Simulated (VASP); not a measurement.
A run of VASP 6.6.1 is set up as follows.

File INCAR:

```
PREC = Accurate
ENCUT = 520
EDIFF = 1E-7
ISMEAR = 0
SIGMA = 0.1
LREAL = False
LASPH = True
NELM = 100
ALGO = Normal
ISIF = 2
LWAVE = False
LCHARG = True
GGA = PE
LELF = True
LVHAR = True
NBANDS = 38
```

File KPOINTS:

```
Automatic mesh
0
Gamma
  8 8 8
```

POSCAR

```
Ag3O4
1.0
    4.4713141479      0.0000000000      0.0000000000
    0.0000000000      4.4713141479      0.0000000000
    0.0000000000      0.0000000000      4.4713141479
Ag O
3 4
Direct
    0.5000000000      0.5000000000      0.0000000000
    0.0000000000      0.5000000000      0.5000000000
    0.5000000000      0.0000000000      0.5000000000
    0.5000000000      0.5000000000      0.5000000000
    0.5000000000      0.0000000000      0.0000000000
    0.0000000000      0.5000000000      0.0000000000
    0.0000000000      0.0000000000      0.5000000000
```

Potentials or basis: VASP PAW PBE potentials, release 64 (Ag, O).

Run with:

```console
$ cat potpaw_PBE.64/Ag/POTCAR potpaw_PBE.64/O/POTCAR > POTCAR
$ mpirun -np 1 vasp_std > vasp.out
```

Q: Estimate the pressure.

A: -0.2 GPa.

Caveat: an odd number of electrons without spin polarisation forces a metal; a magnetic or distorted state may lie lower.

The PBE single point behind this (7 atoms in its input) needed 86 s on one MPI rank of Intel Xeon 6975P-C (Granite Rapids). The host was shared with other jobs, which can slow a run.
